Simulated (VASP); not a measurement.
Set up this calculation in VASP 6.6.1, as the native input.

- Task: single point
- Functional: PBEsol
- Potentials or basis: VASP PAW PBE potentials, release 64 (Co)
- Cutoff: 520 eV
- k mesh: 18 × 18 × 8
- Occupations: gaussian, width 0.15 eV
- Spin: collinear spin, ferromagnetic start
- Starting moments: [1.8, 1.8] μB
- Dipole correction: no
- Further INCAR settings: ALGO = Normal; EDIFF = 1e-06; NBANDS = 20

The structure of Co lies in POSCAR:

```
Co
1.0
    2.4562673642      0.0000012636      0.0000387205
   -1.2281325877      2.1271960642      0.0001051291
    0.0000625707      0.0002322907      3.9706442132
Co
2
Direct
    0.6666057812      0.3332400820      0.2499908456
    0.3333942188      0.6667599180      0.7500091544
```

These files were run (other wordings do the same):

INCAR

```
SYSTEM = Co
PREC = Accurate ; ENCUT = 520
EDIFF = 1E-6 ; ISMEAR = 0
SIGMA = 0.15 ; LREAL = .FALSE.
LASPH = .TRUE. ; NELM = 150
ALGO = Normal ; ISIF = 2
LWAVE = .FALSE. ; LCHARG = .FALSE.
ISPIN = 2 ; MAGMOM = 1.8 1.8
LORBIT = 11 ; LMAXMIX = 4
GGA = PS ; NBANDS = 20
KPAR = 4
```

KPOINTS

```
regular mesh
0
G
  18 18 8
  0 0 0
```

Potentials or basis: VASP PAW PBE potentials, release 64 (Co).

The run is started by

```sh
$ cat potpaw_PBE.64/Co/POTCAR > POTCAR
$ mpirun -np 4 vasp_std > vasp.out
```

Results of the run:

```json
{
  "Pressure": "-0.9 GPa",
  "Net moment": "3.14 μB per cell",
  "Site moments": "Co +1.58 μB",
  "Valence electrons inside the program's atomic spheres": "Co 8.36"
}
```

Caveat: the PAW data sets were made with another functional, which shifts forces and pressure a little.

Wall time 100 s on 4 MPI ranks on Intel(R) Xeon(R) 6975P-C (Granite Rapids) (shared host), peak memory 0.73 GiB a rank.
